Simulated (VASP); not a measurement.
# Ge (Fd-3m) in VASP: a series of runs

Runs on Ge. Level: PBE. Tasks: electric field gradients.

Everything below comes from runs of VASP 6.6.1. Logs are shortened: lines on timing, memory, paths and dates and some standing lists are left out, and cuts for length are marked.

**1. The cell of the first run**

The structure is cubic, space group Fd-3m (No. 227). Conventional cell: a = 5.645 Å, b = 5.645 Å, c = 5.645 Å, α = 90.00°, β = 90.00°, γ = 90.00°. Ge (site symmetry -43m) has 4 Ge at 2.44 Å within 3.2 Å.

**2. Electric field gradients, PBE (volume scaled by 0.9405)**

Input file INCAR:

```
PREC     = Accurate       # precision mode
ENCUT    = 520            # plane-wave cutoff, eV
EDIFF    = 1E-8           # SCF threshold, eV
ISMEAR   = -1             # smearing method
SIGMA    = 0.05           # smearing width, eV
LREAL    = False          # projectors in reciprocal space
LASPH    = True           # aspherical terms in the spheres
NELM     = 100            # most SCF steps
ALGO     = Normal         # electronic algorithm
ISIF     = 2              # what is computed and relaxed
LWAVE    = False          # write WAVECAR
LCHARG   = False          # write CHGCAR
GGA      = PE             # functional
LEFG     = True         
NBANDS   = 21             # bands
```

Input file KPOINTS:

```
Automatic mesh
0
Gamma
  11 11 11
```

Input file POSCAR:

```
Ge
1.0
    0.0000000000      2.8223955574      2.8223955574
    2.8223955574      0.0000000000      2.8223955574
    2.8223955574      2.8223955574      0.0000000000
Ge
2
Direct
    0.0000000000      0.0000000000      0.0000000000
    0.2500000000      0.2500000000      0.2500000000
```

Potentials or basis: VASP PAW PBE potentials, release 64 (Ge_d).

On the command line:

```sh
cat potpaw_PBE.64/Ge_d/POTCAR > POTCAR
mpirun -np 1 vasp_std > vasp.out
```

OUTCAR:

```text
PREC = Accurate
   ENCUT = 520
   EDIFF = 1E-8
   ISMEAR = -1
   LREAL = False
   LASPH = True
   NELM = 100
   ISIF = 2
   GGA = PE

 ion  position               nearest neighbor table
   1  0.000  0.000  0.000-   2 2.44   2 2.44   2 2.44   2 2.44
   2  0.250  0.250  0.250-   1 2.44   1 2.44   1 2.44   1 2.44

  LATTYP: Found a face centered cubic cell.
 ALAT       =     5.6447911148

  Lattice vectors:

 A1 = (   0.0000000000,   2.8223955574,   2.8223955574)
 A2 = (   2.8223955574,   0.0000000000,   2.8223955574)
 A3 = (   2.8223955574,   2.8223955574,   0.0000000000)

Analysis of symmetry for initial positions (statically):
=====================================================================
 Subroutine PRICEL returns:
 Original cell was already a primitive cell.

 Routine SETGRP: Setting up the symmetry group for a
 face centered cubic supercell.

 Subroutine GETGRP returns: Found 48 space group operations
 (whereof 24 operations were pure point group operations)
 out of a pool of 48 trial point group operations.

The static configuration has the point symmetry T_d .
 The point group associated with its full space group is O_h .

Analysis of symmetry for dynamics (positions and initial velocities):
=====================================================================
 Subroutine PRICEL returns:
 Original cell was already a primitive cell.

 Routine SETGRP: Setting up the symmetry group for a
 face centered cubic supercell.

 Subroutine GETGRP returns: Found 48 space group operations
 (whereof 24 operations were pure point group operations)
 out of a pool of 48 trial point group operations.

The dynamic configuration has the point symmetry T_d .
 The point group associated with its full space group is O_h .

 Subroutine INISYM returns: Found 48 space group operations
 (whereof 24 operations are pure point group operations),
 and found     1 'primitive' translations

----------------------------------------------------------------------------------------

                                     Primitive cell

  volume of cell :      44.9659

  direct lattice vectors                    reciprocal lattice vectors
     0.000000000  2.822395557  2.822395557    -0.177154474  0.177154474  0.177154474
     2.822395557  0.000000000  2.822395557     0.177154474 -0.177154474  0.177154474
     2.822395557  2.822395557  0.000000000     0.177154474  0.177154474 -0.177154474

  length of vectors
     3.991470076  3.991470076  3.991470076     0.306840550  0.306840550  0.306840550

  position of ions in fractional coordinates (direct lattice)
     0.000000000  0.000000000  0.000000000
     0.250000000  0.250000000  0.250000000

  ion indices of the primitive-cell ions
   primitive index   ion index
                 1           1
                 2           2

----------------------------------------------------------------------------------------

 KPOINTS: Automatic mesh

Automatic generation of k-mesh.
 Grid dimensions read from file:
 generate k-points for:   11   11   11

 Generating k-lattice:

  Cartesian coordinates                     Fractional coordinates (reciprocal lattice)
    -0.016104952  0.016104952  0.016104952     0.090909091  0.000000000  0.000000000
     0.016104952 -0.016104952  0.016104952     0.000000000  0.090909091  0.000000000
     0.016104952  0.016104952 -0.016104952     0.000000000  0.000000000  0.090909091

  Length of vectors
     0.027894595  0.027894595  0.027894595

  Shift w.r.t. Gamma in fractional coordinates (k-lattice)
     0.000000000  0.000000000  0.000000000

 Subroutine IBZKPT returns following result:
 ===========================================

 Found     56 irreducible k-points:

 Following reciprocal coordinates:
            Coordinates               Weight
  0.000000  0.000000  0.000000      1.000000
  0.090909  0.000000  0.000000      8.000000
  0.181818  0.000000  0.000000      8.000000
  0.272727  0.000000  0.000000      8.000000
  0.363636  0.000000  0.000000      8.000000
  0.454545  0.000000  0.000000      8.000000
[... 16 lines left out ...]
 -0.272727  0.181818  0.000000     24.000000
 -0.181818  0.181818  0.000000     12.000000
 [... further k-points ...]
   k-points           NKPTS =     56   k-points in BZ     NKDIM =     56   number of bands    NBANDS=     21
   number of dos      NEDOS =    301   number of ions     NIONS =      2
   total plane-waves  NPLWV =  27000
   dimension x,y,z NGX =    30 NGY =   30 NGZ =   30
   dimension x,y,z NGXF=    60 NGYF=   60 NGZF=   60
   ions per type =               2
   NGX,Y,Z   is equivalent  to a cutoff of  12.50, 12.50, 12.50 a.u.
   NGXF,Y,Z  is equivalent  to a cutoff of  24.99, 24.99, 24.99 a.u.
 SYSTEM =  unknown system
   PREC   = accura    normal or accurate (medium, high low for compatibility)
   ISTART =      0    job   : 0-new  1-cont  2-samecut
   ICHARG =      2    charge: 1-file 2-atom 10-const
   ISPIN  =      1    spin polarized calculation?
   LNONCOLLINEAR =      F non collinear calculations
   LSORBIT =      F    spin-orbit coupling
   LASPH  =      T    aspherical Exc in radial PAW
   ENCUT  =  520.0 eV  38.22 Ry    6.18 a.u.   7.42  7.42  7.42*2*pi/ulx,y,z
   NELM   =    100;   NELMIN=  2; NELMDL= -5     # of ELM steps
   EDIFF  = 0.1E-07   stopping-criterion for ELM
   LREAL  =      F    real-space projection
   EDIFFG = 0.1E-06   stopping-criterion for IOM
   NSW    =      0    number of steps for IOM
   IBRION =     -1    ionic relax: 0-MD 1-quasi-New 2-CG
   NFREE  =      0    steps in history (QN), initial steepest desc. (CG)
   ISIF   =      2    stress and relaxation
   ISYM   =      2    0-nonsym 1-usesym 2-fastsym
   POTIM  = 0.5000    time-step for ionic-motion
   TEBEG  =    0.0;   TEEND  =   0.0 temperature during run
   PSTRESS=    0.0 pullay stress
   NELECT =      28.0000    total number of electrons
   NUPDOWN=      -1.0000    fix difference up-down
   EMIN   =  10.00;   EMAX   =-10.00  energy-range for DOS
   EFERMI =   0.00;   METHOD = LEGACY
   ISMEAR =    -1;   SIGMA  =   0.05  broadening in eV -4-tet -1-fermi 0-gaus
   EFERMI_NEDOS =   21; number of points for ismear=-14 and -15
   IALGO  =     38    algorithm
   IMIX   =      4    mixing-type and parameters
     AMIX     =   0.40;   BMIX     =  1.00
     AMIX_MAG =   1.60;   BMIX_MAG =  1.00
  volume/ion in A,a.u.               =      22.48       151.72
  Fermi-wavevector in a.u.,A,eV,Ry     =   1.397976  2.641791 26.590357  1.954336
  Thomas-Fermi vector in A             =   2.521179
   LORBIT       =      0    0 simple, 1 ext, 2 COOP (PROOUT), +10 PAW based schemes
   GGA     = PE    functional components
   LHFCALC =     F    Hartree Fock is set to
   AEXX    =    0.0000 exact exchange contribution
   IVDW    =     0    specifies the selected vdW correction
   LEPSILON=     F    determine dielectric tensor
   LRPA    =     F    only Hartree local field effects (RPA)
 non-spin polarized calculation
  energy-cutoff  :      520.00
  volume of cell :       44.97
 maximum number of plane-waves:      1243
 NGX is ok and might be reduce to    30
   NGX = 15   NGY = 15   NGZ = 15

 number of electron      28.0000027 magnetization

 Free energy of the ion-electron system (eV)
  ---------------------------------------------------
  ext. energy  EPLUGINS =         0.00000000
  ---------------------------------------------------
  free energy    TOTEN  =        -9.00064889 eV

  energy without entropy =       -9.00030136  energy(sigma->0) =       -9.00047512

 E-fermi :   5.1290     XC(G=0):  -9.9576

 val. band max:        5.0598265674   @ k =   0.0000   0.0000   0.0000
 cond. band min:       5.1577695763   @ k =   0.0000   0.0000   0.0000
 fundamental gap:      0.0979430088
 Fermi energy:         5.1290336632

 k-point     1 :       0.0000    0.0000    0.0000
  band No.  band energies     occupation
      1     -19.7654      2.00000
      2     -19.7654      2.00000
      3     -19.7654      2.00000
      4     -19.7287      2.00000
      5     -19.7287      2.00000
      6     -19.5144      2.00000
[... 13 lines left out ...]
     20      14.5614      0.00000
     21      14.5614      0.00000

 k-point     2 :       0.0909    0.0000    0.0000
  band No.  band energies     occupation
      1     -19.7704      2.00000
      2     -19.7704      2.00000
      3     -19.7640      2.00000
      4     -19.7218      2.00000
      5     -19.7218      2.00000
      6     -19.5220      2.00000
[... 13 lines left out ...]
     20      13.9210      0.00000
     21      13.9210      0.00000
[... 487 lines left out ...]
      5     -19.6651      2.00000
      6     -19.5740      2.00000
[... 13 lines left out ...]
     20      14.6880      0.00000
     21      16.5266      0.00000

 k-point    24 :      -0.1818    0.1818    0.0000
  band No.  band energies     occupation
      1     -19.7935      2.00000
      2     -19.7905      2.00000
      3     -19.7441      2.00000
      4     -19.6988      2.00000
      5     -19.6780      2.00000
      6     -19.5641      2.00000
[... 13 lines left out ...]
     20      14.7297      0.00000
     21      14.9287      0.00000

 [... further k-points ...]
[... 5 lines left out ...]
  --------------------------------------------------------------------------------------
  -------------------------------------------------------------------------------------
  Total        1.1531252      1.1531252      1.1531252      0.0000000      0.0000000     -0.0000000
  in kB       41.0869049     41.0869049     41.0869049      0.0000000      0.0000000     -0.0000000
  external PRESSURE =      41.0869049 kB  Pullay stress =       0.0000000 kB

 VOLUME and BASIS-vectors are now :
 -----------------------------------------------------------------------------
  energy-cutoff  :      520.00
  volume of cell :       44.97
      direct lattice vectors                 reciprocal lattice vectors
     0.000000000  2.822395557  2.822395557    -0.177154474  0.177154474  0.177154474
     2.822395557  0.000000000  2.822395557     0.177154474 -0.177154474  0.177154474
     2.822395557  2.822395557  0.000000000     0.177154474  0.177154474 -0.177154474

 POSITION                                       TOTAL-FORCE (eV/Angst)
 -----------------------------------------------------------------------------------
      0.00000      0.00000      0.00000         0.000000      0.000000      0.000000
      1.41120      1.41120      1.41120        -0.000000     -0.000000     -0.000000
 -----------------------------------------------------------------------------------
    total drift:                                0.000000     -0.000000      0.000000

  FREE ENERGIE OF THE ION-ELECTRON SYSTEM (eV)
  ---------------------------------------------------
  free  energy   TOTEN  =        -9.0006488881 eV

  energy  without entropy=       -9.0003013555  energy(sigma->0) =       -9.00047512

 Electric field gradients (V/A^2)
---------------------------------------------------------------------
 ion       V_xx      V_yy      V_zz      V_xy      V_xz      V_yz
---------------------------------------------------------------------
   1       0.000    -0.000     0.000     0.003     0.003     0.003
   2      -0.000    -0.000     0.000     0.003     0.003     0.003
---------------------------------------------------------------------

 Electric field gradients after diagonalization (V/A^2)
 (convention: |V_zz| > |V_xx| > |V_yy|)
----------------------------------------------------------------------
 ion       V_xx      V_yy      V_zz     asymmetry (V_yy - V_xx)/ V_zz
----------------------------------------------------------------------
   1      -0.003    -0.003     0.006       0.000
   2      -0.003    -0.003     0.006       0.000
----------------------------------------------------------------------

           NMR quadrupolar parameters

 Cq : quadrupolar parameter    Cq=e*Q*V_zz/h
 eta: asymmetry parameters     (V_yy - V_xx)/ V_zz
 Q  : nuclear electric quadrupole moment in mb (millibarn)
----------------------------------------------------------------------
 ion       Cq(MHz)       eta       Q (mb)
----------------------------------------------------------------------
   1       0.000       0.000       1.000
   2       0.000       0.000       1.000
----------------------------------------------------------------------
```

Run time: 26 s. Hardware: 1 thread of Intel Xeon 6975P-C (Granite Rapids), shared host; peak memory 0.18 GiB.

Results:

```
Free energy            : -9.0006 eV
Pressure               : 4.1 GPa
Band gap on the k mesh : 0.10 eV, direct
```

Caveat: without QUAD_EFG the Cq values of the log hold for a quadrupole moment of 1 mb, not for the nuclei. A k mesh can miss the band edges.

**3. Electric field gradients, PBE (volume scaled by 0.9405)**

Input file INCAR:

```
SYSTEM = Ge
PREC = Accurate
ENCUT = 520
EDIFF = 1E-8
ISMEAR = -1
SIGMA = 0.05
LREAL = .FALSE.
LASPH = .TRUE.
NELM = 60
ALGO = Normal
ISIF = 2
LWAVE = .FALSE.
LCHARG = .FALSE.
GGA = PE
LEFG = .TRUE.
NBANDS = 21
```

Input file KPOINTS:

```
regular mesh
0
G
  11 11 11
  0 0 0
```

POSCAR is that of step 2.

Potentials or basis: VASP PAW PBE potentials, release 64 (Ge_d).

On the command line:

```sh
cat potpaw_PBE.64/Ge_d/POTCAR > POTCAR
mpirun -np 1 vasp_std > vasp.out
```

OUTCAR:

```text
SYSTEM = Ge
   PREC = Accurate
   ENCUT = 520
   EDIFF = 1E-8
   ISMEAR = -1
   LREAL = .FALSE.
   LASPH = .TRUE.
   NELM = 60
   ISIF = 2
   GGA = PE

 ion  position               nearest neighbor table
   1  0.000  0.000  0.000-   2 2.44   2 2.44   2 2.44   2 2.44
   2  0.250  0.250  0.250-   1 2.44   1 2.44   1 2.44   1 2.44

  LATTYP: Found a face centered cubic cell.
 ALAT       =     5.6447911148

  Lattice vectors:

 A1 = (   0.0000000000,   2.8223955574,   2.8223955574)
 A2 = (   2.8223955574,   0.0000000000,   2.8223955574)
 A3 = (   2.8223955574,   2.8223955574,   0.0000000000)

Analysis of symmetry for initial positions (statically):
=====================================================================
 Subroutine PRICEL returns:
 Original cell was already a primitive cell.

 Routine SETGRP: Setting up the symmetry group for a
 face centered cubic supercell.

 Subroutine GETGRP returns: Found 48 space group operations
[... 765 lines left out ...]
  volume of cell :       44.97
      direct lattice vectors                 reciprocal lattice vectors
     0.000000000  2.822395557  2.822395557    -0.177154474  0.177154474  0.177154474
     2.822395557  0.000000000  2.822395557     0.177154474 -0.177154474  0.177154474
     2.822395557  2.822395557  0.000000000     0.177154474  0.177154474 -0.177154474

 POSITION                                       TOTAL-FORCE (eV/Angst)
 -----------------------------------------------------------------------------------
      0.00000      0.00000      0.00000         0.000000      0.000000      0.000000
      1.41120      1.41120      1.41120        -0.000000     -0.000000     -0.000000
 -----------------------------------------------------------------------------------
    total drift:                                0.000000     -0.000000      0.000000

  FREE ENERGIE OF THE ION-ELECTRON SYSTEM (eV)
  ---------------------------------------------------
  free  energy   TOTEN  =        -9.0006488881 eV

  energy  without entropy=       -9.0003013555  energy(sigma->0) =       -9.00047512

 Electric field gradients (V/A^2)
---------------------------------------------------------------------
 ion       V_xx      V_yy      V_zz      V_xy      V_xz      V_yz
---------------------------------------------------------------------
   1       0.000    -0.000     0.000     0.003     0.003     0.003
   2      -0.000    -0.000     0.000     0.003     0.003     0.003
---------------------------------------------------------------------

 Electric field gradients after diagonalization (V/A^2)
 (convention: |V_zz| > |V_xx| > |V_yy|)
----------------------------------------------------------------------
 ion       V_xx      V_yy      V_zz     asymmetry (V_yy - V_xx)/ V_zz
----------------------------------------------------------------------
   1      -0.003    -0.003     0.006       0.000
   2      -0.003    -0.003     0.006       0.000
----------------------------------------------------------------------

           NMR quadrupolar parameters

 Cq : quadrupolar parameter    Cq=e*Q*V_zz/h
 eta: asymmetry parameters     (V_yy - V_xx)/ V_zz
 Q  : nuclear electric quadrupole moment in mb (millibarn)
----------------------------------------------------------------------
 ion       Cq(MHz)       eta       Q (mb)
----------------------------------------------------------------------
   1       0.000       0.000       1.000
   2       0.000       0.000       1.000
----------------------------------------------------------------------
```

stdout:

```text
POSCAR found type information on POSCAR Ge
 POSCAR found :  1 types and       2 ions
 scaLAPACK will be used
 LDA part: xc-table for (Slater+PW92), standard interpolation
 POSCAR, INCAR and KPOINTS ok, starting setup
 FFT: planning ... GRIDC
 FFT: planning ... GRID_SOFT
 FFT: planning ... GRID
 WAVECAR not read
 entering main loop
ion   1

ion   2
```

Run time: 27 s. Hardware: 1 thread of Intel Xeon 6975P-C (Granite Rapids), shared host; peak memory 0.18 GiB.

What came out:

| Quantity | Value |
| --- | --- |
| Free energy | -9.0006 eV |
| Pressure | 4.1 GPa |
| Band gap on the k mesh | 0.10 eV, direct |

Levels at points of the mesh, in eV from the valence-band top:
```tsv
k point	band 12	band 13	band 14	band 15	band 16	band 17
(0.00, 0.00, 0.00)	0.00	0.00	0.00	0.10	2.56	2.56
```

Caveat: without QUAD_EFG the Cq values of the log hold for a quadrupole moment of 1 mb, not for the nuclei. A k mesh can miss the band edges.

(Continued in part 2 of 2.)
